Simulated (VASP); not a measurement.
# SnTe (Fm-3m) in VASP: single point with PBE

Aim: the single point of SnTe with PBE.

Everything below comes from runs of VASP 6.6.1. Logs are shortened: lines on timing, memory, paths and dates and some standing lists are left out, and cuts for length are marked.

## (1) The cell of the first run

It takes space group Fm-3m (No. 225, cubic). The conventional cell has a = 6.411 Å, b = 6.411 Å, c = 6.411 Å, α = 90.00°, β = 90.00°, γ = 90.00°. Within 4.2 Å of Sn (site symmetry m-3m) lie 6 Te at 3.21 Å. Te (site symmetry m-3m) has 6 Sn at 3.21 Å within 4.2 Å.

## (2) Single point, PBE

File INCAR:

```
PREC = Accurate
ENCUT = 500
EDIFF = 1E-6
ISMEAR = 0
SIGMA = 0.01
LREAL = False
LASPH = True
NELM = 120
ALGO = Normal
ISIF = 2
LWAVE = False
LCHARG = True
GGA = PE
LELF = True
LVHAR = True
NBANDS = 17
GGA_COMPAT = False
```

File KPOINTS:

```
regular mesh
0
Gamma
  10 10 10
```

File POSCAR:

```
SnTe
1.0
    0.0000000000      3.2054535740      3.2054535740
    3.2054535740      0.0000000000      3.2054535740
    3.2054535740      3.2054535740      0.0000000000
Sn Te
1 1
Direct
    0.0000000000      0.0000000000      0.0000000000
    0.5000000000      0.5000000000      0.5000000000
```

Potentials or basis: VASP PAW PBE potentials, release 64 (Sn_d, Te).

Run with:

```console
cat potpaw_PBE.64/Sn_d/POTCAR potpaw_PBE.64/Te/POTCAR > POTCAR
mpirun -np 1 vasp_std > vasp.out
```

OUTCAR:

```text
PREC = Accurate
   ENCUT = 500
   EDIFF = 1E-6
   ISMEAR = 0
   LREAL = False
   LASPH = True
   NELM = 120
   ISIF = 2
   GGA = PE

 ion  position               nearest neighbor table
   1  0.000  0.000  0.000-   2 3.21   2 3.21   2 3.21   2 3.21   2 3.21   2 3.21
   2  0.500  0.500  0.500-   1 3.21   1 3.21   1 3.21   1 3.21   1 3.21   1 3.21

  LATTYP: Found a face centered cubic cell.
 ALAT       =     6.4109071480

  Lattice vectors:

 A1 = (   0.0000000000,   3.2054535740,   3.2054535740)
 A2 = (   3.2054535740,   0.0000000000,   3.2054535740)
 A3 = (   3.2054535740,   3.2054535740,   0.0000000000)

Analysis of symmetry for initial positions (statically):
=====================================================================
 Subroutine PRICEL returns:
 Original cell was already a primitive cell.

 Routine SETGRP: Setting up the symmetry group for a
 face centered cubic supercell.

 Subroutine GETGRP returns: Found 48 space group operations
 (whereof 48 operations were pure point group operations)
 out of a pool of 48 trial point group operations.

The static configuration has the point symmetry O_h .

Analysis of symmetry for dynamics (positions and initial velocities):
=====================================================================
 Subroutine PRICEL returns:
 Original cell was already a primitive cell.

 Routine SETGRP: Setting up the symmetry group for a
 face centered cubic supercell.

 Subroutine GETGRP returns: Found 48 space group operations
 (whereof 48 operations were pure point group operations)
 out of a pool of 48 trial point group operations.

The dynamic configuration has the point symmetry O_h .

 Subroutine INISYM returns: Found 48 space group operations
 (whereof 48 operations are pure point group operations),
 and found     1 'primitive' translations

----------------------------------------------------------------------------------------

                                     Primitive cell

  volume of cell :      65.8716

  direct lattice vectors                    reciprocal lattice vectors
     0.000000000  3.205453574  3.205453574    -0.155984165  0.155984165  0.155984165
     3.205453574  0.000000000  3.205453574     0.155984165 -0.155984165  0.155984165
     3.205453574  3.205453574  0.000000000     0.155984165  0.155984165 -0.155984165

  length of vectors
     4.533195918  4.533195918  4.533195918     0.270172499  0.270172499  0.270172499

  position of ions in fractional coordinates (direct lattice)
     0.000000000  0.000000000  0.000000000
     0.500000000  0.500000000  0.500000000

[... 72 lines left out ...]
   LSORBIT =      F    spin-orbit coupling
   LASPH  =      T    aspherical Exc in radial PAW
   ENCUT  =  500.0 eV  36.75 Ry    6.06 a.u.   8.27  8.27  8.27*2*pi/ulx,y,z
   NELM   =    120;   NELMIN=  2; NELMDL= -5     # of ELM steps
   EDIFF  = 0.1E-05   stopping-criterion for ELM
   LREAL  =      F    real-space projection
   EDIFFG = 0.1E-04   stopping-criterion for IOM
   NSW    =      0    number of steps for IOM
   IBRION =     -1    ionic relax: 0-MD 1-quasi-New 2-CG
   NFREE  =      0    steps in history (QN), initial steepest desc. (CG)
   ISIF   =      2    stress and relaxation
   ISYM   =      2    0-nonsym 1-usesym 2-fastsym
   POTIM  = 0.5000    time-step for ionic-motion
   TEBEG  =    0.0;   TEEND  =   0.0 temperature during run
   PSTRESS=    0.0 pullay stress
   NELECT =      20.0000    total number of electrons
   NUPDOWN=      -1.0000    fix difference up-down
   EMIN   =  10.00;   EMAX   =-10.00  energy-range for DOS
   EFERMI =   0.00;   METHOD = LEGACY
   ISMEAR =     0;   SIGMA  =   0.01  broadening in eV -4-tet -1-fermi 0-gaus
   EFERMI_NEDOS =   21; number of points for ismear=-14 and -15
   IALGO  =     38    algorithm
   IMIX   =      4    mixing-type and parameters
     AMIX     =   0.40;   BMIX     =  1.00
     AMIX_MAG =   1.60;   BMIX_MAG =  1.00
  volume/ion in A,a.u.               =      32.94       222.26
  Fermi-wavevector in a.u.,A,eV,Ry     =   1.100319  2.079302 16.472604  1.210702
  Thomas-Fermi vector in A             =   2.236728
   LORBIT       =      0    0 simple, 1 ext, 2 COOP (PROOUT), +10 PAW based schemes
   GGA     = PE    functional components
   LHFCALC =     F    Hartree Fock is set to
   AEXX    =    0.0000 exact exchange contribution
   IVDW    =     0    specifies the selected vdW correction
   LEPSILON=     F    determine dielectric tensor
   LRPA    =     F    only Hartree local field effects (RPA)
 non-spin polarized calculation
 Gauss-broadening in eV      SIGMA  =   0.01
  energy-cutoff  :      500.00
  volume of cell :       65.87
 maximum number of plane-waves:      1695
 NGX is ok and might be reduce to    36

 number of electron      20.0000005 magnetization

 Free energy of the ion-electron system (eV)
  ---------------------------------------------------
  ext. energy  EPLUGINS =         0.00000000
  ---------------------------------------------------
  free energy    TOTEN  =        -7.56495440 eV

  energy without entropy =       -7.56495435  energy(sigma->0) =       -7.56495438

 E-fermi :   6.3462     XC(G=0):  -9.2637

 val. band max:        6.3197955878   @ k =   0.5000   0.0000   0.0000
 cond. band min:       6.3725904202   @ k =   0.5000   0.0000   0.0000
 fundamental gap:      0.0527948324
 Fermi energy:         6.3461928981

 k-point     1 :       0.0000    0.0000    0.0000
  band No.  band energies     occupation
      1     -15.5593      2.00000
      2     -15.5593      2.00000
      3     -15.5563      2.00000
      4     -15.5563      2.00000
      5     -15.5563      2.00000
      6      -6.1041      2.00000
[... 457 lines left out ...]
      4     -15.5499      2.00000
      5     -15.5496      2.00000
      6      -5.0313      2.00000
[... 9 lines left out ...]
     16      15.4041      0.00000
     17      15.8562      0.00000

 [... further k-points ...]
[... 5 lines left out ...]
  --------------------------------------------------------------------------------------
  -------------------------------------------------------------------------------------
  Total       -0.0249016     -0.0249016     -0.0249016      0.0000000      0.0000000     -0.0000000
  in kB       -0.6056751     -0.6056751     -0.6056751      0.0000000      0.0000000     -0.0000000
  external PRESSURE =      -0.6056751 kB  Pullay stress =       0.0000000 kB

 VOLUME and BASIS-vectors are now :
 -----------------------------------------------------------------------------
  energy-cutoff  :      500.00
  volume of cell :       65.87
      direct lattice vectors                 reciprocal lattice vectors
     0.000000000  3.205453574  3.205453574    -0.155984165  0.155984165  0.155984165
     3.205453574  0.000000000  3.205453574     0.155984165 -0.155984165  0.155984165
     3.205453574  3.205453574  0.000000000     0.155984165  0.155984165 -0.155984165

 POSITION                                       TOTAL-FORCE (eV/Angst)
 -----------------------------------------------------------------------------------
      0.00000      0.00000      0.00000         0.000000      0.000000      0.000000
      3.20545      3.20545      3.20545         0.000000      0.000000     -0.000000
 -----------------------------------------------------------------------------------
    total drift:                               -0.000000      0.000000      0.000000

  FREE ENERGIE OF THE ION-ELECTRON SYSTEM (eV)
  ---------------------------------------------------
  free  energy   TOTEN  =        -7.5649543970 eV

  energy  without entropy=       -7.5649543545  energy(sigma->0) =       -7.56495438
```

OSZICAR:

```text
N       E                     dE             d eps       ncg     rms          rms(c)
DAV:   1     0.124555241345E+03    0.12456E+03   -0.92979E+03  1606   0.129E+03
DAV:   2     0.432155676877E+01   -0.12023E+03   -0.11682E+03  1713   0.321E+02
DAV:   3    -0.728251608286E+01   -0.11604E+02   -0.11530E+02  2011   0.899E+01
DAV:   4    -0.761780112020E+01   -0.33529E+00   -0.33499E+00  1870   0.159E+01
DAV:   5    -0.763144188305E+01   -0.13641E-01   -0.13640E-01  2346   0.314E+00    0.401E+00
DAV:   6    -0.756281934747E+01    0.68623E-01   -0.16291E-01  2093   0.252E+00    0.250E+00
DAV:   7    -0.756399514677E+01   -0.11758E-02   -0.57449E-02  1899   0.110E+00    0.859E-01
DAV:   8    -0.756486983743E+01   -0.87469E-03   -0.73627E-03  1957   0.683E-01    0.159E-01
DAV:   9    -0.756493517577E+01   -0.65338E-04   -0.82167E-04  2263   0.255E-01    0.453E-02
DAV:  10    -0.756494649163E+01   -0.11316E-04   -0.12524E-04  1991   0.851E-02    0.214E-02
DAV:  11    -0.756495455295E+01   -0.80613E-05   -0.38180E-05  1932   0.425E-02    0.237E-02
DAV:  12    -0.756495439701E+01    0.15594E-06   -0.19669E-06  1918   0.767E-03
   1 F= -.75649544E+01 E0= -.75649544E+01  d E =-.424863E-07
```

Run time: 48 s. Hardware: 1 thread of Intel Xeon (Emerald Rapids), shared host; peak memory 0.23 GiB.

Results:

- Free energy: -7.5650 eV
- Pressure: -0.1 GPa
- Band gap on the k mesh: 0.05 eV

Caveat: semilocal functionals underestimate gaps, and a narrow one can read as zero; spin-orbit coupling is left out, which moves the levels of the heavy elements.
